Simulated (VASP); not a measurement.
Yb, 1 atom in the cell. The structure is cubic, space group Fm-3m (No. 225). Conventional cell: a = 5.486 Å, b = 5.486 Å, c = 5.486 Å, α = 90.00°, β = 90.00°, γ = 90.00°. Yb (site symmetry m-3m) has 12 Yb at 3.88 Å within 5.1 Å. 

* Program: VASP 6.6.1
* Task: single point
* Functional: PBEsol
* Potentials or basis: VASP PAW PBE potentials, release 64 (Yb)
* Cutoff: 520 eV
* k mesh: 7 × 7 × 7
* Occupations: fermi-dirac, width 0.05 eV
* Spin: collinear spin, ferromagnetic start
* Starting moments: [1.0] μB
* Fixed moment: 1 μB
* Dipole correction: no
* Further INCAR settings: ALGO = Normal; EDIFF = 1e-06; NBANDS = 22

Potentials or basis: VASP PAW PBE potentials, release 64 (Yb).

Run with:

```bash
$ cat potpaw_PBE.64/Yb/POTCAR > POTCAR
$ mpirun -np 1 vasp_std > vasp.out
```

Hardware: 1 thread of Oxide Virtual Turin-like Processor (shared host).

Problem. How long does it take, and how much memory?

Solution. Run time: 2.2 min on 1 thread of Oxide Virtual Turin-like Processor, with other jobs on the host, peak memory 0.17 GiB. Counts: scf iterations 19, k points 20.
